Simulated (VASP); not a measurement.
# Ag (Fm-3m) in VASP: single point with PBEsol

Aim: the single point of Ag with PBEsol.

All numbers are computed with VASP 6.6.1; they aren't measurements. Logs are shortened: lines on timing, memory, paths and dates and some standing lists are left out, and cuts for length are marked.

## Step 1: The cell of the first run

It takes space group Fm-3m (No. 225, cubic). The conventional cell has a = 4.054 Å, b = 4.054 Å, c = 4.054 Å, α = 90.00°, β = 90.00°, γ = 90.00°. Within 3.8 Å of Ag (site symmetry m-3m) lie 12 Ag at 2.87 Å.

## Step 2: Single point, PBEsol

The input, INCAR:

```
SYSTEM = Ag
PREC = Accurate
ENCUT = 500
EDIFF = 1E-6
ISMEAR = 0
SIGMA = 0.1
LREAL = .FALSE.
LASPH = .TRUE.
NELM = 120
ALGO = Normal
ISIF = 2
LWAVE = .FALSE.
LCHARG = .TRUE.
GGA = PS
LELF = .TRUE.
LVHAR = .TRUE.
NBANDS = 12
GGA_COMPAT = .FALSE.
```

The input, KPOINTS:

```
Automatic mesh
0
G
  18 18 18
  0 0 0
```

The input, POSCAR:

```
Ag
1.0
    0.0000000000      2.0271760675      2.0271760675
    2.0271760675      0.0000000000      2.0271760675
    2.0271760675      2.0271760675      0.0000000000
Ag
1
Direct
    0.0000000000      0.0000000000      0.0000000000
```

Potentials or basis: VASP PAW PBE potentials, release 64 (Ag).

Launch:

```bash
$ cat potpaw_PBE.64/Ag/POTCAR > POTCAR
$ mpirun -np 1 vasp_std > vasp.out
```

OUTCAR:

```text
SYSTEM = Ag
   PREC = Accurate
   ENCUT = 500
   EDIFF = 1E-6
   ISMEAR = 0
   LREAL = .FALSE.
   LASPH = .TRUE.
   NELM = 120
   ISIF = 2
   GGA = PS

 ion  position               nearest neighbor table
   1  0.000  0.000  0.000-

  LATTYP: Found a face centered cubic cell.
 ALAT       =     4.0543521350

  Lattice vectors:

 A1 = (   0.0000000000,   2.0271760675,   2.0271760675)
 A2 = (   2.0271760675,   0.0000000000,   2.0271760675)
 A3 = (   2.0271760675,   2.0271760675,   0.0000000000)

Analysis of symmetry for initial positions (statically):
=====================================================================
 Subroutine PRICEL returns:
 Original cell was already a primitive cell.

 Routine SETGRP: Setting up the symmetry group for a
 face centered cubic supercell.

 Subroutine GETGRP returns: Found 48 space group operations
 (whereof 48 operations were pure point group operations)
 out of a pool of 48 trial point group operations.

The static configuration has the point symmetry O_h .

Analysis of symmetry for dynamics (positions and initial velocities):
=====================================================================
 Subroutine PRICEL returns:
 Original cell was already a primitive cell.

 Routine SETGRP: Setting up the symmetry group for a
 face centered cubic supercell.

 Subroutine GETGRP returns: Found 48 space group operations
 (whereof 48 operations were pure point group operations)
 out of a pool of 48 trial point group operations.

The dynamic configuration has the point symmetry O_h .

 Subroutine INISYM returns: Found 48 space group operations
 (whereof 48 operations are pure point group operations),
 and found     1 'primitive' translations

----------------------------------------------------------------------------------------

                                     Primitive cell

  volume of cell :      16.6611

  direct lattice vectors                    reciprocal lattice vectors
     0.000000000  2.027176068  2.027176068    -0.246648531  0.246648531  0.246648531
     2.027176068  0.000000000  2.027176068     0.246648531 -0.246648531  0.246648531
     2.027176068  2.027176068  0.000000000     0.246648531  0.246648531 -0.246648531

  length of vectors
     2.866859888  2.866859888  2.866859888     0.427207788  0.427207788  0.427207788

  position of ions in fractional coordinates (direct lattice)
     0.000000000  0.000000000  0.000000000

  ion indices of the primitive-cell ions
   primitive index   ion index
                 1           1

[... 81 lines left out ...]
   PSTRESS=    0.0 pullay stress
   NELECT =      11.0000    total number of electrons
   NUPDOWN=      -1.0000    fix difference up-down
   EMIN   =  10.00;   EMAX   =-10.00  energy-range for DOS
   EFERMI =   0.00;   METHOD = LEGACY
   ISMEAR =     0;   SIGMA  =   0.10  broadening in eV -4-tet -1-fermi 0-gaus
   EFERMI_NEDOS =   21; number of points for ismear=-14 and -15
   IALGO  =     38    algorithm
   IMIX   =      4    mixing-type and parameters
     AMIX     =   0.40;   BMIX     =  1.00
     AMIX_MAG =   1.60;   BMIX_MAG =  1.00
  volume/ion in A,a.u.               =      16.66       112.43
  Fermi-wavevector in a.u.,A,eV,Ry     =   1.425512  2.693827 27.648193  2.032085
  Thomas-Fermi vector in A             =   2.545888
   LORBIT       =      0    0 simple, 1 ext, 2 COOP (PROOUT), +10 PAW based schemes
   GGA     = PS    functional components
   LHFCALC =     F    Hartree Fock is set to
   AEXX    =    0.0000 exact exchange contribution
   IVDW    =     0    specifies the selected vdW correction
   LEPSILON=     F    determine dielectric tensor
   LRPA    =     F    only Hartree local field effects (RPA)
 non-spin polarized calculation
 Gauss-broadening in eV      SIGMA  =   0.10
  energy-cutoff  :      500.00
  volume of cell :       16.66
 maximum number of plane-waves:       444
 NGX is ok and might be reduce to    24

 number of electron      11.0000001 magnetization

 Free energy of the ion-electron system (eV)
  ---------------------------------------------------
  ext. energy  EPLUGINS =         0.00000000
  ---------------------------------------------------
  free energy    TOTEN  =        -3.31208483 eV

  energy without entropy =       -3.31111518  energy(sigma->0) =       -3.31160000

 E-fermi :   8.5076     XC(G=0): -12.5503

 val. band max:        8.4639518810   @ k =   0.5000   0.1667   0.0556
 cond. band min:       8.6545628508   @ k =   0.5000   0.3333   0.1111
 fundamental gap:      0.1906109698
 Fermi energy:         8.5076046475

 k-point     1 :       0.0000    0.0000    0.0000
  band No.  band energies     occupation
      1       0.5535      2.00000
      2       3.7021      2.00000
      3       3.7021      2.00000
      4       3.7021      2.00000
      5       4.7927      2.00000
      6       4.7927      2.00000
      7      24.5900      0.00000
      8      28.2996      0.00000
      9      28.2996      0.00000
     10      28.2996      0.00000
     11      33.1777      0.00000
     12      34.4583      0.00000
[... 331 lines left out ...]
 k-point    24 :      -0.2222    0.0556    0.0000
  band No.  band energies     occupation
      1       2.0154      2.00000
      2       3.6854      2.00000
      3       3.9587      2.00000
      4       3.9681      2.00000
      5       4.7390      2.00000
      6       5.1179      2.00000
      7      20.2632      0.00000
      8      24.8856      0.00000
      9      27.3857      0.00000
     10      30.0314      0.00000
     11      30.5013      0.00000
     12      31.5489      0.00000

 [... further k-points ...]

------------------------ aborting loop because EDIFF is reached ----------------------------------------

  FORCE on cell =-STRESS in cart. coord.  units (eV):
  Direction    XX          YY          ZZ          XY          YZ          ZX
  --------------------------------------------------------------------------------------
  -------------------------------------------------------------------------------------
  Total       -0.0182770     -0.0182770     -0.0182770      0.0000000      0.0000000     -0.0000000
  in kB       -1.7575658     -1.7575658     -1.7575658      0.0000000      0.0000000     -0.0000000
  external PRESSURE =      -1.7575658 kB  Pullay stress =       0.0000000 kB

 VOLUME and BASIS-vectors are now :
 -----------------------------------------------------------------------------
  energy-cutoff  :      500.00
  volume of cell :       16.66
      direct lattice vectors                 reciprocal lattice vectors
     0.000000000  2.027176068  2.027176068    -0.246648531  0.246648531  0.246648531
     2.027176068  0.000000000  2.027176068     0.246648531 -0.246648531  0.246648531
     2.027176068  2.027176068  0.000000000     0.246648531  0.246648531 -0.246648531

 POSITION                                       TOTAL-FORCE (eV/Angst)
 -----------------------------------------------------------------------------------
      0.00000      0.00000      0.00000         0.000000      0.000000      0.000000
 -----------------------------------------------------------------------------------
    total drift:                                0.000000     -0.000000     -0.000000

  FREE ENERGIE OF THE ION-ELECTRON SYSTEM (eV)
  ---------------------------------------------------
  free  energy   TOTEN  =        -3.3120848287 eV

  energy  without entropy=       -3.3111151760  energy(sigma->0) =       -3.31160000
```

Wall time 59 s (1 thread of Intel Xeon 8259CL, shared host); peak memory 0.14 GiB.

Results:

| Item | Value |
| --- | --- |
| Free energy | -3.3121 eV |
| Pressure | -0.2 GPa |
| Band gap on the k mesh | zero (an odd number of electrons rules out a gap without spin polarisation) |

Caveat: the PAW data sets were made with another functional, which shifts forces and pressure a little.

The gap in the log of VASP goes by the Fermi energy; the results here count the filled bands.